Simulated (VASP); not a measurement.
# SbW (rocksalt type) (Fm-3m) in VASP: further runs

SbW (rocksalt type) is run at these levels: PBEsol; tasks: relaxation of cell and atoms, single point.

Program: VASP 6.6.1. These are calculated values, not measurements. Logs are shortened: lines on timing, memory, paths and dates and some standing lists are left out, and cuts for length are marked.

## Step 1: The cell of the first run

It takes space group Fm-3m (No. 225, cubic). The conventional cell has a = 5.635 Å, b = 5.635 Å, c = 5.635 Å, α = 90.00°, β = 90.00°, γ = 90.00°. Within 3.7 Å of W (site symmetry m-3m) lie 6 Sb at 2.82 Å. Sb (site symmetry m-3m) has 6 W at 2.82 Å within 3.7 Å.

## Step 2: Relaxation of cell and atoms, PBEsol

Input file INCAR:

```
ALGO = Normal
EDIFF = 1E-7
EDIFFG = -0.005
ENCUT = 500
GGA = PS
GGA_COMPAT = False
IBRION = 2
ISIF = 3
ISMEAR = -1
LASPH = True
LCHARG = False
LREAL = False
LWAVE = False
NELM = 120
NELMIN = 4
NSW = 60
PREC = Accurate
SIGMA = 0.05
```

Input file KPOINTS:

```
k-points
0
Gamma
  12 12 12
```

Input file POSCAR:

```
SbW
1.0
    0.0000000000      2.8174980185      2.8174980185
    2.8174980185      0.0000000000      2.8174980185
    2.8174980185      2.8174980185      0.0000000000
W Sb
1 1
Direct
    0.0000000000      0.0000000000      0.0000000000
    0.5000000000      0.5000000000      0.5000000000
```

Potentials or basis: VASP PAW PBE potentials, release 64 (W_sv, Sb).

Launch:

```sh
> cat potpaw_PBE.64/W_sv/POTCAR potpaw_PBE.64/Sb/POTCAR > POTCAR
> mpirun -np 1 vasp_std > vasp.out
```

OUTCAR:

```text
EDIFF = 1E-7
   EDIFFG = -0.005
   ENCUT = 500
   GGA = PS
   IBRION = 2
   ISIF = 3
   ISMEAR = -1
   LASPH = True
   LREAL = False
   NELM = 120
   NELMIN = 4
   NSW = 60
   PREC = Accurate

 ion  position               nearest neighbor table
   1  0.000  0.000  0.000-   2 2.82   2 2.82   2 2.82   2 2.82   2 2.82   2 2.82
   2  0.500  0.500  0.500-   1 2.82   1 2.82   1 2.82   1 2.82   1 2.82   1 2.82

  LATTYP: Found a face centered cubic cell.
 ALAT       =     5.6349960370

  Lattice vectors:

 A1 = (   0.0000000000,   2.8174980185,   2.8174980185)
 A2 = (   2.8174980185,   0.0000000000,   2.8174980185)
 A3 = (   2.8174980185,   2.8174980185,   0.0000000000)

Analysis of symmetry for initial positions (statically):
=====================================================================
 Subroutine PRICEL returns:
 Original cell was already a primitive cell.

 Routine SETGRP: Setting up the symmetry group for a
 face centered cubic supercell.

 Subroutine GETGRP returns: Found 48 space group operations
 (whereof 48 operations were pure point group operations)
 out of a pool of 48 trial point group operations.

The static configuration has the point symmetry O_h .

Analysis of symmetry for dynamics (positions and initial velocities):
=====================================================================
 Subroutine PRICEL returns:
 Original cell was already a primitive cell.

 Routine SETGRP: Setting up the symmetry group for a
 face centered cubic supercell.

 Subroutine GETGRP returns: Found 48 space group operations
 (whereof 48 operations were pure point group operations)
 out of a pool of 48 trial point group operations.

The dynamic configuration has the point symmetry O_h .

 Subroutine INISYM returns: Found 48 space group operations
 (whereof 48 operations are pure point group operations),
 and found     1 'primitive' translations

----------------------------------------------------------------------------------------

                                     Primitive cell

  volume of cell :      44.7323

  direct lattice vectors                    reciprocal lattice vectors
     0.000000000  2.817498018  2.817498018    -0.177462414  0.177462414  0.177462414
     2.817498018  0.000000000  2.817498018     0.177462414 -0.177462414  0.177462414
     2.817498018  2.817498018  0.000000000     0.177462414  0.177462414 -0.177462414

  length of vectors
     3.984543910  3.984543910  3.984543910     0.307373918  0.307373918  0.307373918

  position of ions in fractional coordinates (direct lattice)
     0.000000000  0.000000000  0.000000000
     0.500000000  0.500000000  0.500000000

  ion indices of the primitive-cell ions
   primitive index   ion index
                 1           1
                 2           2

----------------------------------------------------------------------------------------

 KPOINTS: k-points

Automatic generation of k-mesh.
 Grid dimensions read from file:
 generate k-points for:   12   12   12

 Generating k-lattice:

  Cartesian coordinates                     Fractional coordinates (reciprocal lattice)
    -0.014788535  0.014788535  0.014788535     0.083333333  0.000000000  0.000000000
     0.014788535 -0.014788535  0.014788535     0.000000000  0.083333333  0.000000000
     0.014788535  0.014788535 -0.014788535     0.000000000  0.000000000  0.083333333

  Length of vectors
     0.025614493  0.025614493  0.025614493

  Shift w.r.t. Gamma in fractional coordinates (k-lattice)
     0.000000000  0.000000000  0.000000000

 Subroutine IBZKPT returns following result:
 ===========================================

 Found     72 irreducible k-points:

 Following reciprocal coordinates:
            Coordinates               Weight
  0.000000  0.000000  0.000000      1.000000
  0.083333  0.000000  0.000000      8.000000
  0.166667  0.000000  0.000000      8.000000
  0.250000  0.000000  0.000000      8.000000
  0.333333  0.000000  0.000000      8.000000
  0.416667  0.000000  0.000000      8.000000
[... 16 lines left out ...]
  0.500000  0.166667  0.000000     24.000000
 -0.416667  0.166667  0.000000     24.000000
 [... further k-points ...]
   k-points           NKPTS =     72   k-points in BZ     NKDIM =     72   number of bands    NBANDS=     13
   number of dos      NEDOS =    301   number of ions     NIONS =      2
   total plane-waves  NPLWV =  27000
   dimension x,y,z NGX =    30 NGY =   30 NGZ =   30
   dimension x,y,z NGXF=    60 NGYF=   60 NGZF=   60
   ions per type =               1   1
   NGX,Y,Z   is equivalent  to a cutoff of  12.52, 12.52, 12.52 a.u.
   NGXF,Y,Z  is equivalent  to a cutoff of  25.03, 25.03, 25.03 a.u.
 SYSTEM =  unknown system
   PREC   = accura    normal or accurate (medium, high low for compatibility)
   ISTART =      0    job   : 0-new  1-cont  2-samecut
   ICHARG =      2    charge: 1-file 2-atom 10-const
   ISPIN  =      1    spin polarized calculation?
   LNONCOLLINEAR =      F non collinear calculations
   LSORBIT =      F    spin-orbit coupling
   LASPH  =      T    aspherical Exc in radial PAW
   ENCUT  =  500.0 eV  36.75 Ry    6.06 a.u.   7.26  7.26  7.26*2*pi/ulx,y,z
   NELM   =    120;   NELMIN=  4; NELMDL= -5     # of ELM steps
   EDIFF  = 0.1E-06   stopping-criterion for ELM
   LREAL  =      F    real-space projection
   EDIFFG = -.5E-02   stopping-criterion for IOM
   NSW    =     60    number of steps for IOM
   IBRION =      2    ionic relax: 0-MD 1-quasi-New 2-CG
   NFREE  =      1    steps in history (QN), initial steepest desc. (CG)
   ISIF   =      3    stress and relaxation
   ISYM   =      2    0-nonsym 1-usesym 2-fastsym
   POTIM  = 0.5000    time-step for ionic-motion
   TEBEG  =    0.0;   TEEND  =   0.0 temperature during run
   PSTRESS=    0.0 pullay stress
   NELECT =      19.0000    total number of electrons
   NUPDOWN=      -1.0000    fix difference up-down
   EMIN   =  10.00;   EMAX   =-10.00  energy-range for DOS
   EFERMI =   0.00;   METHOD = LEGACY
   ISMEAR =    -1;   SIGMA  =   0.05  broadening in eV -4-tet -1-fermi 0-gaus
   EFERMI_NEDOS =   21; number of points for ismear=-14 and -15
   IALGO  =     38    algorithm
   IMIX   =      4    mixing-type and parameters
     AMIX     =   0.40;   BMIX     =  1.00
     AMIX_MAG =   1.60;   BMIX_MAG =  1.00
  volume/ion in A,a.u.               =      22.37       150.93
  Fermi-wavevector in a.u.,A,eV,Ry     =   1.230606  2.325508 20.604547  1.514391
  Thomas-Fermi vector in A             =   2.365448
   LORBIT       =      0    0 simple, 1 ext, 2 COOP (PROOUT), +10 PAW based schemes
   GGA     = PS    functional components
   LHFCALC =     F    Hartree Fock is set to
   AEXX    =    0.0000 exact exchange contribution
   IVDW    =     0    specifies the selected vdW correction
   LEPSILON=     F    determine dielectric tensor
   LRPA    =     F    only Hartree local field effects (RPA)
 conjugate gradient relaxation of ions
 non-spin polarized calculation
  energy-cutoff  :      500.00
  volume of cell :       44.73
 maximum number of plane-waves:      1158
 NGX is ok and might be reduce to    30

--------------------------------------- Ionic step        1  -------------------------------------------

 number of electron      18.9999998 magnetization

 Free energy of the ion-electron system (eV)
  ---------------------------------------------------
  ext. energy  EPLUGINS =         0.00000000
  ---------------------------------------------------
  free energy    TOTEN  =       -15.57114435 eV

  energy without entropy =      -15.53790617  energy(sigma->0) =      -15.55452526

 E-fermi :   8.9557     XC(G=0): -11.3962

 val. band max:        8.9509931214   @ k =   0.2500   0.0000   0.0000
 cond. band min:       8.9603912674   @ k =  -0.2500   0.4167   0.1667
 fundamental gap:      0.0093981460
 Fermi energy:         8.9556801380

 k-point     1 :       0.0000    0.0000    0.0000
  band No.  band energies     occupation
      1     -65.3875      2.00000
      2     -29.5861      2.00000
      3     -29.5861      2.00000
      4     -29.5861      2.00000
      5      -3.2819      2.00000
      6       7.5434      2.00000
      7       7.5434      2.00000
      8       7.5434      2.00000
      9       7.9873      2.00000
     10       7.9873      2.00000
     11       9.6670      0.00000
     12       9.6670      0.00000
     13       9.6670      0.00000
[... 353 lines left out ...]
 k-point    24 :      -0.4167    0.1667    0.0000
  band No.  band energies     occupation
      1     -65.3868      2.00000
      2     -29.6171      2.00000
      3     -29.5940      2.00000
      4     -29.5883      2.00000
      5      -0.7866      2.00000
      6       2.6379      2.00000
      7       5.0890      2.00000
      8       5.3935      2.00000
      9       8.8212      1.87291
     10       8.9410      1.14552
     11       9.1459      0.04360
     12      11.8955      0.00000
     13      13.2308      0.00000

 [... further k-points ...]

------------------------ aborting loop because EDIFF is reached ----------------------------------------

  FORCE on cell =-STRESS in cart. coord.  units (eV):
  Direction    XX          YY          ZZ          XY          YZ          ZX
  --------------------------------------------------------------------------------------
  -------------------------------------------------------------------------------------
  Total       -2.7598411     -2.7598411     -2.7598411      0.0000000     -0.0000000      0.0000000
  in kB      -98.8493479    -98.8493479    -98.8493479      0.0000000     -0.0000000      0.0000000
  external PRESSURE =     -98.8493479 kB  Pullay stress =       0.0000000 kB
[... 201 lines left out ...]
  energy  without entropy=      -15.6593026391  energy(sigma->0) =      -15.67411836

--------------------------------------- Ionic step        7  -------------------------------------------

 number of electron      19.0000000 magnetization

 Free energy of the ion-electron system (eV)
  ---------------------------------------------------
  ext. energy  EPLUGINS =         0.00000000
  ---------------------------------------------------
  free energy    TOTEN  =       -15.68898805 eV

  energy without entropy =      -15.65942636  energy(sigma->0) =      -15.67420721

 E-fermi :  10.0764     XC(G=0): -11.7962

 val. band max:       10.0553383238   @ k =  -0.2500   0.4167   0.1667
 cond. band min:      10.0775012970   @ k =  -0.4167   0.0833   0.0000
 fundamental gap:      0.0221629732
 Fermi energy:        10.0763740628

 k-point     1 :       0.0000    0.0000    0.0000
  band No.  band energies     occupation
      1     -64.1560      2.00000
      2     -28.3986      2.00000
      3     -28.3986      2.00000
      4     -28.3986      2.00000
      5      -2.7648      2.00000
      6       8.4492      2.00000
      7       8.4492      2.00000
      8       8.4492      2.00000
      9       9.0157      2.00000
     10       9.0157      2.00000
     11      10.9365      0.00000
     12      10.9365      0.00000
     13      10.9365      0.00000
[... 353 lines left out ...]
 k-point    24 :      -0.4167    0.1667    0.0000
  band No.  band energies     occupation
      1     -64.1546      2.00000
      2     -28.4452      2.00000
      3     -28.4097      2.00000
      4     -28.4008      2.00000
      5       0.0726      2.00000
      6       3.2806      2.00000
      7       5.8563      2.00000
      8       6.1918      2.00000
      9       9.9156      1.92288
     10      10.0275      1.45302
     11      10.3168      0.01619
     12      13.3617      0.00000
     13      14.7387      0.00000

 [... further k-points ...]

------------------------ aborting loop because EDIFF is reached ----------------------------------------

  FORCE on cell =-STRESS in cart. coord.  units (eV):
  Direction    XX          YY          ZZ          XY          YZ          ZX
  --------------------------------------------------------------------------------------
  -------------------------------------------------------------------------------------
  Total        0.0014663      0.0014663      0.0014663      0.0000000      0.0000000     -0.0000000
  in kB        0.0570275      0.0570275      0.0570275      0.0000000      0.0000000     -0.0000000
  external PRESSURE =       0.0570275 kB  Pullay stress =       0.0000000 kB
[... 17 lines left out ...]
  FREE ENERGIE OF THE ION-ELECTRON SYSTEM (eV)
  ---------------------------------------------------
  free  energy   TOTEN  =       -15.6889880471 eV

  energy  without entropy=      -15.6594263640  energy(sigma->0) =      -15.67420721

 reached required accuracy - stopping structural energy minimisation
```

Wall time 3.6 min (1 thread of Intel Xeon (Emerald Rapids), shared host); peak memory 0.21 GiB.

Results:

```
Free energy                           : -15.6890 eV
Relaxed volume                        : 20.60 Å³/atom
Relaxed cell                          : a = 3.877 Å, b = 3.877 Å, c = 3.877 Å, α = 60.00°, β = 60.00°, γ = 60.00°
Space group after relaxing (to 0.1 Å) : Fm-3m (No. 225)
Energy gained by relaxing             : 58.9 meV/atom
Ionic steps                           : 7
Pressure after relaxing               : 0.0 GPa
Band gap on the k mesh                : zero (an odd number of electrons rules out a gap without spin polarisation)
```

Step by step:
```
step  energy change (eV)  largest force (eV/Å)  pressure (GPa)  volume (Å³)
   1              0.0000                0.0000           -9.88        44.73
   2              0.2031                0.0000           23.99        36.38
   3             -0.1177                0.0000           -0.39        41.31
   4             -0.1178                0.0000           -0.07        41.22
   5             -0.1178                0.0000            0.18        41.15
   6             -0.1178                0.0000           -0.24        41.27
   7             -0.1178                0.0000            0.01        41.20
```

Final structure:
```
CELL_PARAMETERS angstrom
0.00000 2.74122 2.74122
2.74122 0.00000 2.74122
2.74122 2.74122 0.00000
ATOMIC_POSITIONS crystal
W 0.00000 0.00000 0.00000
Sb 0.50000 0.50000 0.50000
```

Levels at points of the mesh, in eV from the Fermi level:
```csv
k point,band 6,band 7,band 8,band 9,band 10,band 11,band 12,band 13
"(0.00, 0.00, 0.00)",-1.63,-1.63,-1.63,-1.06,-1.06,0.86,0.86,0.86
"(0.50, 0.00, 0.00)",-7.31,-4.05,-4.05,0.02,0.02,0.35,3.50,5.81
"(0.50, 0.50, 0.00)",-5.09,-3.15,-1.78,-1.78,-0.26,0.18,0.69,0.69
```

Caveat: the PAW data sets were made with another functional, which shifts forces and pressure a little; spin-orbit coupling is left out, which moves the levels of the heavy elements; an odd number of electrons without spin polarisation forces a metal; a magnetic or distorted state may lie lower.

## Step 3: Single point, PBEsol (16.55 Å³/atom)

This run uses another cell than the first one, of 16.55 Å³/atom.

Input file INCAR:

```
SYSTEM = SbW
PREC = Accurate
ENCUT = 500
EDIFF = 1E-6
ISMEAR = -1
SIGMA = 0.05
LREAL = .False.
LASPH = .True.
NELM = 120
ALGO = Normal
ISIF = 2
LWAVE = .False.
LCHARG = .False.
GGA = PS
NBANDS = 16
GGA_COMPAT = .False.
```

Input file KPOINTS:

```
regular mesh
0
Gamma
  13 13 13
  0 0 0
```

Input file POSCAR:

```
SbW
1.0
    0.0000000000      2.5486454151      2.5486454151
    2.5486454151      0.0000000000      2.5486454151
    2.5486454151      2.5486454151      0.0000000000
W Sb
1 1
Direct
    0.0000000000      0.0000000000      0.0000000000
    0.5000000000      0.5000000000      0.5000000000
```

Potentials or basis: VASP PAW PBE potentials, release 64 (W_sv, Sb).

Launch:

```sh
> cat potpaw_PBE.64/W_sv/POTCAR potpaw_PBE.64/Sb/POTCAR > POTCAR
> mpirun -np 1 vasp_std > vasp.out
```

Run time: 44 s. Hardware: 1 thread of Intel Xeon 8481C, shared host; peak memory 0.19 GiB.

It converged, with:

* Free energy: -14.6101 eV
* Pressure: 52.1 GPa
* Band gap on the k mesh: zero (an odd number of electrons rules out a gap without spin polarisation)

Levels at points of the mesh, in eV from the Fermi level:
| k point | band 6 | band 7 | band 8 | band 9 | band 10 | band 11 | band 12 | band 13 | band 14 | band 15 |
| --- | --- | --- | --- | --- | --- | --- | --- | --- | --- | --- |
| (0.00, 0.00, 0.00) | -2.29 | -2.29 | -2.29 | -1.27 | -1.27 | 1.47 | 1.47 | 1.47 | 5.96 | 8.75 |

Caveat: the cell stands under pressure; the PAW data sets were made with another functional, which shifts forces and pressure a little; spin-orbit coupling is left out, which moves the levels of the heavy elements; an odd number of electrons without spin polarisation forces a metal; a magnetic or distorted state may lie lower.

The gap in the log of VASP goes by the Fermi energy; the results here count the filled bands.